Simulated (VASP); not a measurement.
Here is a VASP 6.6.1 calculation.

The input INCAR:

```
SYSTEM = Si47SnC48
PREC = Accurate
ENCUT = 520
EDIFF = 1E-6
ISMEAR = -1
SIGMA = 0.05
LREAL = Auto
LASPH = .TRUE.
NELM = 120
ALGO = Normal
ISIF = 2
LWAVE = .FALSE.
LCHARG = .FALSE.
GGA = PS
NBANDS = 251
GGA_COMPAT = .FALSE.
```

The input KPOINTS:

```
Automatic mesh
0
G
  1 1 1
  0 0 0
```

The input POSCAR:

```
Si47SnC48
1.0
    9.2342040000      0.0000000000      0.0000000000
    0.0000000000     10.6627400000      0.0000000000
    0.0000000000      0.0000000000     10.0759470000
Si Sn C
47 1 48
Direct
    0.9986720000      0.9998780000      0.4999160000
    0.3339590000      0.0007460000      0.4996310000
    0.1642710000      0.2465530000      0.4994670000
    0.9978590000      0.4995350000      0.4996170000
    0.6692270000      0.9998870000      0.4999150000
    0.5036290000      0.2465350000      0.4994790000
    0.1654590000      0.7543570000      0.4994160000
    0.8340000000      0.2502690000      0.4999010000
    0.6702120000      0.4994470000      0.4995670000
    0.5024770000      0.7543560000      0.4994040000
    0.8339320000      0.7492060000      0.4994220000
    0.9997460000      0.1661960000      0.2501290000
    0.3337770000      0.1667710000      0.2496560000
    0.1639800000      0.4150690000      0.2470980000
    0.0005460000      0.6667690000      0.2494800000
    0.6678190000      0.1661990000      0.2501720000
    0.5035900000      0.4150470000      0.2470480000
    0.3337710000      0.6703620000      0.2470490000
    0.1665370000      0.9176580000      0.2500270000
    0.8337140000      0.4168780000      0.2504490000
    0.6670350000      0.6667640000      0.2494340000
    0.5010130000      0.9176890000      0.2500520000
    0.8337630000      0.9162810000      0.2496290000
    0.1668950000      0.0830730000      0.7496760000
    0.0004050000      0.3334740000      0.7501190000
    0.5006100000      0.0830520000      0.7496740000
    0.3337520000      0.3314290000      0.7548230000
    0.1651760000      0.5846340000      0.7548840000
    0.0000380000      0.8336360000      0.7497090000
    0.8337360000      0.0837080000      0.7500980000
    0.6670690000      0.3334180000      0.7501570000
    0.5022470000      0.5845840000      0.7548990000
    0.3337230000      0.8335860000      0.7499500000
    0.8337210000      0.5835100000      0.7495650000
    0.6674720000      0.8336140000      0.7497150000
    0.0000740000      0.0000890000      0.9995760000
    0.3337480000      0.9998950000      0.9997360000
    0.1665160000      0.2488300000      0.0002610000
    0.9993040000      0.5003020000      0.0001120000
    0.6674580000      0.0000980000      0.9995600000
    0.5010000000      0.2487990000      0.0002440000
    0.3337910000      0.5001920000      0.0012500000
    0.1661950000      0.7512150000      0.0001580000
    0.8337570000      0.2503170000      0.0000390000
    0.6681710000      0.5003010000      0.0001320000
    0.5013520000      0.7511920000      0.0002080000
    0.8337480000      0.7500830000      0.9995070000
    0.3341330000      0.5003150000      0.5011700000
    0.9999590000      0.0000610000      0.1868460000
    0.3338060000      0.0001320000      0.1872950000
    0.1664750000      0.2486060000      0.1865150000
    0.9991840000      0.5003910000      0.1862820000
    0.6676670000      0.0000690000      0.1868350000
    0.5011690000      0.2485760000      0.1864970000
    0.3338010000      0.5002360000      0.1900200000
    0.1660320000      0.7514950000      0.1863900000
    0.8338080000      0.2503150000      0.1875390000
    0.6684430000      0.5004010000      0.1863020000
    0.5016110000      0.7515170000      0.1864260000
    0.8338470000      0.7498660000      0.1868970000
    0.9999160000      0.0001100000      0.6872560000
    0.3336960000      0.0000960000      0.6870430000
    0.1671460000      0.2501130000      0.6875030000
    0.0009250000      0.5002490000      0.6875010000
    0.6674730000      0.0000970000      0.6872570000
    0.5002240000      0.2500910000      0.6874640000
    0.3336070000      0.5001610000      0.7082920000
    0.1669820000      0.7500790000      0.6873720000
    0.8336980000      0.2503020000      0.6873730000
    0.6664780000      0.5001600000      0.6875030000
    0.5003960000      0.7500690000      0.6874000000
    0.8336830000      0.7499260000      0.6867900000
    0.9982010000      0.1645840000      0.4379980000
    0.3339080000      0.1672410000      0.4377850000
    0.1507110000      0.4077490000      0.4317210000
    0.0013240000      0.6664290000      0.4376820000
    0.6696510000      0.1646300000      0.4380470000
    0.5173470000      0.4075890000      0.4315320000
    0.3338840000      0.6846260000      0.4317330000
    0.1654920000      0.9197740000      0.4379850000
    0.8339700000      0.4169030000      0.4382960000
    0.6665740000      0.6663930000      0.4376480000
    0.5023110000      0.9198160000      0.4379790000
    0.8338820000      0.9149850000      0.4375700000
    0.1669490000      0.0827790000      0.9374330000
    0.0005720000      0.3335080000      0.9380640000
    0.5005870000      0.0827600000      0.9374290000
    0.3337820000      0.3318040000      0.9415950000
    0.1656500000      0.5843700000      0.9415240000
    0.9998620000      0.8337120000      0.9373330000
    0.8337720000      0.0838370000      0.9379130000
    0.6669360000      0.3334940000      0.9381000000
    0.5018890000      0.5843730000      0.9415490000
    0.3337800000      0.8332930000      0.9379000000
    0.8337260000      0.5836490000      0.9370020000
    0.6676710000      0.8337350000      0.9373400000
```

Potentials or basis: VASP PAW PBE potentials, release 64 (Si, Sn_d, C).

The run is started by

```sh
$ cat potpaw_PBE.64/Si/POTCAR potpaw_PBE.64/Sn_d/POTCAR potpaw_PBE.64/C/POTCAR > POTCAR
$ mpirun -np 1 vasp_gam > vasp.out
```

(1) Estimate the band gap on the k mesh.

(2) Predict the largest force.

Answers

(1) 2.06 eV.

(2) 0.215 eV/Å.

Caveat: the k points lie up to 0.68 Å⁻¹ apart; the PAW data sets were made with another functional, which shifts forces and pressure a little; spin-orbit coupling is left out, which moves the levels of the heavy elements.

The PBEsol single point behind this (96 atoms in its input) needed 4.2 min on one MPI rank of virtual AMD Turin. The host was shared, so the time is rough.
